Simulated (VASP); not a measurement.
# Y in VASP: single point with PBE

Aim: the single point of Y with PBE.

Program: VASP 6.6.1. These are calculated values, not measurements. Logs are shortened: lines on timing, memory, paths and dates and some standing lists are left out, and cuts for length are marked.

### Step 1. The cell of the first run

The cell holds a slab with vacuum, 3 atoms: a = 3.617 Å, b = 3.617 Å, c = 24.656 Å, α = 90.00°, β = 90.00°, γ = 120.00°.

### Step 2. Single point, PBE

INCAR

```
SYSTEM = Y
  ALGO = Normal
  DIPOL = 0.5 0.5 0.636
  EDIFF = 1E-6
  ENCUT = 400
  GGA = PE
  GGA_COMPAT = .False.
  IDIPOL = 3
  ISIF = 2
  ISMEAR = 1
  LASPH = .True.
  LCHARG = .True.
  LDIPOL = .True.
  LELF = .True.
  LREAL = .False.
  LVACPOTAV = .True.
  LVHAR = .True.
  LWAVE = .False.
  NBANDS = 24
  NELM = 120
  NELMDL = -8
  PREC = Accurate
  SIGMA = 0.1
```

KPOINTS

```
k-points
0
Gamma
  12 12 1
  0 0 0
```

POSCAR

```
Y
1.0
    3.6174699768      0.0000000000      0.0000000000
   -1.8087349884      3.1328208973      0.0000000000
    0.0000000000      0.0000000000     24.6559025064
Y
3
Direct
    0.0000000000      1.0000000000      0.5169645644
    0.3333333333      0.6666666667      0.6395301855
    0.0000000000      1.0000000000      0.7529816413
```

Potentials or basis: VASP PAW PBE potentials, release 64 (Y_sv).

Command:

```sh
$ cat potpaw_PBE.64/Y_sv/POTCAR > POTCAR
$ mpirun -np 1 vasp_std > vasp.out
```

OUTCAR:

```text
SYSTEM = Y
   EDIFF = 1E-6
   ENCUT = 400
   GGA = PE
   ISIF = 2
   ISMEAR = 1
   LASPH = .True.
   LREAL = .False.
   NELM = 120
   NELMDL = -8
   PREC = Accurate

 ion  position               nearest neighbor table
   1  0.000  0.000  0.517-   2 3.67   2 3.67   2 3.67
   2  0.333  0.667  0.640-   3 3.49   3 3.49   3 3.49   1 3.67   1 3.67   1 3.67
   3  0.000  0.000  0.753-   2 3.49   2 3.49   2 3.49

  LATTYP: Found a hexagonal cell.
 ALAT       =     3.6174699768
 C/A-ratio  =     6.8157863547

  Lattice vectors:

 A1 = (   3.6174699768,   0.0000000000,   0.0000000000)
 A2 = (  -1.8087349884,   3.1328208973,   0.0000000000)
 A3 = (   0.0000000000,   0.0000000000,  24.6559025064)

Analysis of symmetry for initial positions (statically):
=====================================================================
 Subroutine PRICEL returns:
 Original cell was already a primitive cell.

 Routine SETGRP: Setting up the symmetry group for a
 hexagonal supercell.

 Subroutine GETGRP returns: Found  6 space group operations
 (whereof  6 operations were pure point group operations)
 out of a pool of 24 trial point group operations.

The static configuration has the point symmetry C_3v.

Analysis of symmetry for dynamics (positions and initial velocities):
=====================================================================
 Subroutine PRICEL returns:
 Original cell was already a primitive cell.

 Routine SETGRP: Setting up the symmetry group for a
 hexagonal supercell.

 Subroutine GETGRP returns: Found  6 space group operations
 (whereof  6 operations were pure point group operations)
 out of a pool of 24 trial point group operations.

The dynamic configuration has the point symmetry C_3v.

 Subroutine INISYM returns: Found  6 space group operations
 (whereof  6 operations are pure point group operations),
 and found     1 'primitive' translations

----------------------------------------------------------------------------------------

                                     Primitive cell

  volume of cell :     279.4225

  direct lattice vectors                    reciprocal lattice vectors
     3.617469977  0.000000000  0.000000000     0.276436296  0.159600570  0.000000000
    -1.808734988  3.132820897  0.000000000     0.000000000  0.319201139  0.000000000
     0.000000000  0.000000000 24.655902506     0.000000000  0.000000000  0.040558240

  length of vectors
     3.617469977  3.617469977 24.655902506     0.319201139  0.319201139  0.040558240

  position of ions in fractional coordinates (direct lattice)
     0.000000000  0.000000000  0.516964564
     0.333333333  0.666666667  0.639530185
     0.000000000  0.000000000  0.752981641

  ion indices of the primitive-cell ions
   primitive index   ion index
                 1           1
                 2           2
                 3           3

----------------------------------------------------------------------------------------

 KPOINTS: k-points

Automatic generation of k-mesh.
 Grid dimensions read from file:
 generate k-points for:   12   12    1

 Generating k-lattice:

  Cartesian coordinates                     Fractional coordinates (reciprocal lattice)
     0.023036358  0.013300047  0.000000000     0.083333333  0.000000000  0.000000000
     0.000000000  0.026600095  0.000000000     0.000000000  0.083333333  0.000000000
     0.000000000  0.000000000  0.040558240     0.000000000  0.000000000  1.000000000

  Length of vectors
     0.026600095  0.026600095  0.040558240

  Shift w.r.t. Gamma in fractional coordinates (k-lattice)
     0.000000000  0.000000000  0.000000000

 Subroutine IBZKPT returns following result:
 ===========================================

 Found     19 irreducible k-points:

 Following reciprocal coordinates:
            Coordinates               Weight
  0.000000  0.000000  0.000000      1.000000
  0.083333  0.000000  0.000000      6.000000
  0.166667  0.000000  0.000000      6.000000
  0.250000  0.000000  0.000000      6.000000
  0.333333  0.000000  0.000000      6.000000
  0.416667  0.000000  0.000000      6.000000
[... 11 lines left out ...]
  0.333333  0.250000  0.000000     12.000000
  0.333333  0.333333  0.000000      2.000000
   k-points           NKPTS =     19   k-points in BZ     NKDIM =     19   number of bands    NBANDS=     24
   number of dos      NEDOS =    301   number of ions     NIONS =      3
   total plane-waves  NPLWV =  93312
   dimension x,y,z NGX =    24 NGY =   24 NGZ =  162
   dimension x,y,z NGXF=    48 NGYF=   48 NGZF=  324
   ions per type =               3
   NGX,Y,Z   is equivalent  to a cutoff of  11.03, 11.03, 10.92 a.u.
   NGXF,Y,Z  is equivalent  to a cutoff of  22.06, 22.06, 21.85 a.u.
 SYSTEM =  Y
   PREC   = accura    normal or accurate (medium, high low for compatibility)
   ISTART =      0    job   : 0-new  1-cont  2-samecut
   ICHARG =      2    charge: 1-file 2-atom 10-const
   ISPIN  =      1    spin polarized calculation?
   LNONCOLLINEAR =      F non collinear calculations
   LSORBIT =      F    spin-orbit coupling
   LASPH  =      T    aspherical Exc in radial PAW
   ENCUT  =  400.0 eV  29.40 Ry    5.42 a.u.   5.90  5.90 40.21*2*pi/ulx,y,z
   NELM   =    120;   NELMIN=  2; NELMDL= -8     # of ELM steps
   EDIFF  = 0.1E-05   stopping-criterion for ELM
   LREAL  =      F    real-space projection
   EDIFFG = 0.1E-04   stopping-criterion for IOM
   NSW    =      0    number of steps for IOM
   IBRION =     -1    ionic relax: 0-MD 1-quasi-New 2-CG
   NFREE  =      0    steps in history (QN), initial steepest desc. (CG)
   ISIF   =      2    stress and relaxation
   ISYM   =      2    0-nonsym 1-usesym 2-fastsym
   POTIM  = 0.5000    time-step for ionic-motion
   TEBEG  =    0.0;   TEEND  =   0.0 temperature during run
   PSTRESS=    0.0 pullay stress
   NELECT =      33.0000    total number of electrons
   NUPDOWN=      -1.0000    fix difference up-down
   EMIN   =  10.00;   EMAX   =-10.00  energy-range for DOS
   EFERMI =   0.00;   METHOD = LEGACY
   ISMEAR =     1;   SIGMA  =   0.10  broadening in eV -4-tet -1-fermi 0-gaus
   EFERMI_NEDOS =   21; number of points for ismear=-14 and -15
   IALGO  =     38    algorithm
   IMIX   =      4    mixing-type and parameters
     AMIX     =   0.40;   BMIX     =  1.00
     AMIX_MAG =   1.60;   BMIX_MAG =  1.00
  volume/ion in A,a.u.               =      93.14       628.55
  Fermi-wavevector in a.u.,A,eV,Ry     =   0.803204  1.517835  8.777610  0.645136
  Thomas-Fermi vector in A             =   1.911027
   LORBIT       =      0    0 simple, 1 ext, 2 COOP (PROOUT), +10 PAW based schemes
   GGA     = PE    functional components
   LHFCALC =     F    Hartree Fock is set to
   AEXX    =    0.0000 exact exchange contribution
   IVDW    =     0    specifies the selected vdW correction
   LEPSILON=     F    determine dielectric tensor
   LRPA    =     F    only Hartree local field effects (RPA)
 non-spin polarized calculation
 Methfessel and Paxton  Order N= 1 SIGMA  =   0.10
  energy-cutoff  :      400.00
  volume of cell :      279.42
 maximum number of plane-waves:      5110
 NGX is ok and might be reduce to    24

 dipolmoment           0.000000      0.000000      0.008769 electrons x Angstroem

 number of electron      32.9999997 magnetization

 dipolmoment           0.000000      0.000000     -0.008193 electrons x Angstroem

 Free energy of the ion-electron system (eV)
  ---------------------------------------------------
  ext. energy  EPLUGINS =         0.00000000
  ---------------------------------------------------
  free energy    TOTEN  =       -17.83557303 eV

  energy without entropy =      -17.83937749  energy(sigma->0) =      -17.83684118

 E-fermi :  -0.8954     XC(G=0):  -4.0985

 val. band max:       -0.9059708213   @ k =   0.1667   0.1667   0.0000
 cond. band min:      -0.8895877737   @ k =   0.1667   0.0833   0.0000
 fundamental gap:      0.0163830475
 Fermi energy:        -0.8953525959

 k-point     1 :       0.0000    0.0000    0.0000
  band No.  band energies     occupation
      1     -44.1079      2.00000
      2     -43.9104      2.00000
      3     -43.3730      2.00000
      4     -24.1504      2.00000
      5     -23.9881      2.00000
      6     -23.8465      2.00000
[... 16 lines left out ...]
     23       0.7883     -0.00000
     24       1.1933      0.00000

 k-point     2 :       0.0833    0.0000    0.0000
  band No.  band energies     occupation
      1     -44.1054      2.00000
      2     -43.9079      2.00000
      3     -43.3706      2.00000
      4     -24.1456      2.00000
      5     -23.9835      2.00000
      6     -23.8733      2.00000
[... 16 lines left out ...]
     23       0.9225     -0.00000
     24       1.0862     -0.00000

 k-point     3 :       0.1667    0.0000    0.0000
  band No.  band energies     occupation
      1     -44.0986      2.00000
      2     -43.9008      2.00000
      3     -43.3638      2.00000
      4     -24.1328      2.00000
      5     -23.9725      2.00000
      6     -23.9439      2.00000
[... 16 lines left out ...]
     23       1.1443      0.00000
     24       1.3101      0.00000

 k-point     4 :       0.2500    0.0000    0.0000
  band No.  band energies     occupation
      1     -44.0892      2.00000
      2     -43.8912      2.00000
      3     -43.3545      2.00000
      4     -24.1160      2.00000
      5     -24.0441      2.00000
      6     -23.9526      2.00000
[... 16 lines left out ...]
     23       1.3200      0.00000
     24       1.6004      0.00000

 k-point     5 :       0.3333    0.0000    0.0000
  band No.  band energies     occupation
      1     -44.0799      2.00000
      2     -43.8815      2.00000
      3     -43.3452      2.00000
      4     -24.1395      2.00000
      5     -24.0992      2.00000
      6     -23.9734      2.00000
[... 316 lines left out ...]
 k-point    17 :       0.2500    0.2500    0.0000
  band No.  band energies     occupation
      1     -44.0705      2.00000
      2     -43.8719      2.00000
      3     -43.3359      2.00000
      4     -24.1604      2.00000
      5     -24.0831      2.00000
      6     -24.0143      2.00000
[... 16 lines left out ...]
     23       1.2991      0.00000
     24       1.9204      0.00000

 k-point    18 :       0.3333    0.2500    0.0000
  band No.  band energies     occupation
      1     -44.0670      2.00000
      2     -43.8683      2.00000
      3     -43.3325      2.00000
      4     -24.1637      2.00000
      5     -24.0774      2.00000
      6     -24.0537      2.00000
[... 16 lines left out ...]
     23       1.4323      0.00000
     24       2.2103      0.00000

 k-point    19 :       0.3333    0.3333    0.0000
  band No.  band energies     occupation
      1     -44.0658      2.00000
      2     -43.8670      2.00000
      3     -43.3312      2.00000
      4     -24.1192      2.00000
      5     -24.1143      2.00000
      6     -24.0750      2.00000
[... 16 lines left out ...]
     23       1.5321      0.00000
     24       2.2471      0.00000

------------------------ aborting loop because EDIFF is reached ----------------------------------------

  FORCE on cell =-STRESS in cart. coord.  units (eV):
  Direction    XX          YY          ZZ          XY          YZ          ZX
  --------------------------------------------------------------------------------------
  -------------------------------------------------------------------------------------
  Total       -1.0530123     -1.0530123     -1.2298047     -0.0000000     -0.0000000     -0.0000000
  in kB       -6.0378542     -6.0378542     -7.0515622     -0.0000000     -0.0000000     -0.0000000
  external PRESSURE =      -6.3757568 kB  Pullay stress =       0.0000000 kB

 VOLUME and BASIS-vectors are now :
 -----------------------------------------------------------------------------
  energy-cutoff  :      400.00
  volume of cell :      279.42
      direct lattice vectors                 reciprocal lattice vectors
     3.617469977  0.000000000  0.000000000     0.276436296  0.159600570  0.000000000
    -1.808734988  3.132820897  0.000000000     0.000000000  0.319201139  0.000000000
     0.000000000  0.000000000 24.655902506     0.000000000  0.000000000  0.040558240

 POSITION                                       TOTAL-FORCE (eV/Angst)
 -----------------------------------------------------------------------------------
      0.00000      0.00000     12.74623        -0.000000      0.000000      0.354020
     -0.00000      2.08855     15.76819         0.000000      0.000000     -0.302530
      0.00000      0.00000     18.56544        -0.000000      0.000000     -0.051490
 -----------------------------------------------------------------------------------
    total drift:                                0.000000     -0.000000      0.000273

  FREE ENERGIE OF THE ION-ELECTRON SYSTEM (eV)
  ---------------------------------------------------
  free  energy   TOTEN  =       -17.8355730295 eV

  energy  without entropy=      -17.8393774886  energy(sigma->0) =      -17.83684118

 vacuum level on the upper side and lower side of the slab         2.263         2.392
```

Wall time 5.4 min (1 thread of Intel Xeon 8481C, shared host); peak memory 0.32 GiB.

What came out:

* Free energy: -17.8356 eV
* Largest force: 0.354 eV/Å
* Band gap on the k mesh: zero (an odd number of electrons rules out a gap without spin polarisation)

Forces in eV/Å, atoms in the order of the input:
```
Y    0.000  0.000  0.354
Y    0.000  0.000 -0.303
Y    0.000  0.000 -0.051
```
